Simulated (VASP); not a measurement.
The system is GeH4, in a box.

```
Ge H
1.0
    12.80089    0.00000    0.00000
     0.00000   13.30089    0.00000
     0.00000    0.00000   13.80089
Ge H
1 4
Direct
  0.50288 0.50483 0.50080
  0.40439 0.46874 0.44778
  0.47788 0.52085 0.60845
  0.58924 0.42546 0.49074
  0.53997 0.60428 0.45614
```

Base run:

- Program: VASP 6.6.1
- Functional: RPBE
- Potentials or basis: VASP PAW PBE potentials, release 64 (Ge_d, H)
- Cutoff: 410 eV
- k mesh: 1 × 1 × 1
- Occupations: gaussian, width 0.005 eV
- Spin: no spin polarisation

Its results: gap between the frontier levels 7.43 eV; largest force 0.041 eV/Å.

Problem. The run is repeated on the same cell with these changes: functional from RPBE to PBE. What comes out?

Solution. Gap between the frontier levels 7.49 eV; largest force 0.023 eV/Å.

Caveats: the PAW data sets were made with another functional, which shifts forces and pressure a little (at least some runs).

Wall time of the runs with 5 atoms in the input: PBE single point, 7 min; RPBE single point, 13 min. They ran on one MPI rank of AMD EPYC 7R13 (Zen 3). Launch command: `mpirun -np 1 vasp_gam > vasp.out`. This isn't a like-for-like benchmark. The hosts were shared, so the times are rough.
